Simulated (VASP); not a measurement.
Write the native input for VASP 6.6.1 that does the following.

| Item | Value |
| --- | --- |
| Task | single point |
| Functional | PBE |
| Potentials or basis | VASP PAW PBE potentials, release 64 (Se) |
| Cutoff | 500 eV |
| k mesh | 11 × 11 × 11 |
| Occupations | fermi-dirac, width 0.05 eV |
| Spin | no spin polarisation |
| Dipole correction | no |
| Further INCAR settings | ALGO = Normal; EDIFF = 1e-06; NBANDS = 9 |

The structure of Se lies in POSCAR:

```
Se
1.0
   -1.6464361800      1.8448745700      1.4061711000
    1.8910981800     -1.9035463200      1.7095048500
    1.5559664200      1.8130765700     -1.4648428500
Se
1
Direct
    0.0000000000      0.0000000000      0.0000000000
```

One way to write it, as run:

INCAR

```
SYSTEM = Se
ALGO = Normal
EDIFF = 1E-6
ENCUT = 500
GGA = PE
GGA_COMPAT = .False.
ISIF = 2
ISMEAR = -1
LASPH = .True.
LCHARG = .True.
LELF = .True.
LREAL = .False.
LVHAR = .True.
LWAVE = .False.
NBANDS = 9
NELM = 120
PREC = Accurate
SIGMA = 0.05
```

KPOINTS

```
k-points
0
Gamma
  11 11 11
  0 0 0
```

Potentials or basis: VASP PAW PBE potentials, release 64 (Se).

Launch:

```sh
$ cat potpaw_PBE.64/Se/POTCAR > POTCAR
$ mpirun -np 1 vasp_std > vasp.out
```

It gave:

```
Pressure               : 4.6 GPa
Band gap on the k mesh : zero (bands 3 and 4 overlap by 6.23 eV)
```

Caveat: the stress differs along the axes, from 1 to 8 GPa.

Wall time 59 s on 1 thread of AMD EPYC 7R43 64-Core Processor (Zen 3), on a shared host, peak memory 0.18 GiB.
